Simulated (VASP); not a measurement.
Set up this calculation in VASP 6.6.1, as the native input.

- Task: single point
- Functional: PBEsol
- Potentials or basis: VASP PAW PBE potentials, release 64 (Ag, I)
- Cutoff: 500 eV
- k mesh: 14 × 14 × 14
- Occupations: fermi-dirac, width 0.05 eV
- Spin: no spin polarisation
- Dipole correction: no
- Further INCAR settings: ALGO = Normal; EDIFF = 1e-06; NBANDS = 16

The structure of AgI lies in POSCAR:

```
AgI
1.0
    0.0000000000      3.2250374338      3.2250374338
    3.2250374338      0.0000000000      3.2250374338
    3.2250374338      3.2250374338      0.0000000000
Ag I
1 1
Direct
    0.0000000000      0.0000000000      0.0000000000
    0.7500000000      0.7500000000      0.7500000000
```

The input as run:

INCAR

```
PREC = Accurate
ENCUT = 500
EDIFF = 1E-6
ISMEAR = -1
SIGMA = 0.05
LREAL = F
LASPH = T
NELM = 120
ALGO = Normal
ISIF = 2
LWAVE = F
LCHARG = T
GGA = PS
LELF = T
LVHAR = T
NBANDS = 16
GGA_COMPAT = F
```

KPOINTS

```
regular mesh
0
Gamma
  14 14 14
```

Potentials or basis: VASP PAW PBE potentials, release 64 (Ag, I).

Launch:

```console
$ cat potpaw_PBE.64/Ag/POTCAR potpaw_PBE.64/I/POTCAR > POTCAR
$ mpirun -np 1 vasp_std > vasp.out
```

It gave:

The pressure is 0.0 GPa. The band gap on the k mesh is 1.20 eV.

Caveat: the PAW data sets were made with another functional, which shifts forces and pressure a little; spin-orbit coupling is left out, which moves the levels of the heavy elements.

Run time: 67 s on 1 thread of Intel(R) Xeon(R) Platinum 8488C (Sapphire Rapids), with other jobs on the host, peak memory 0.27 GiB.
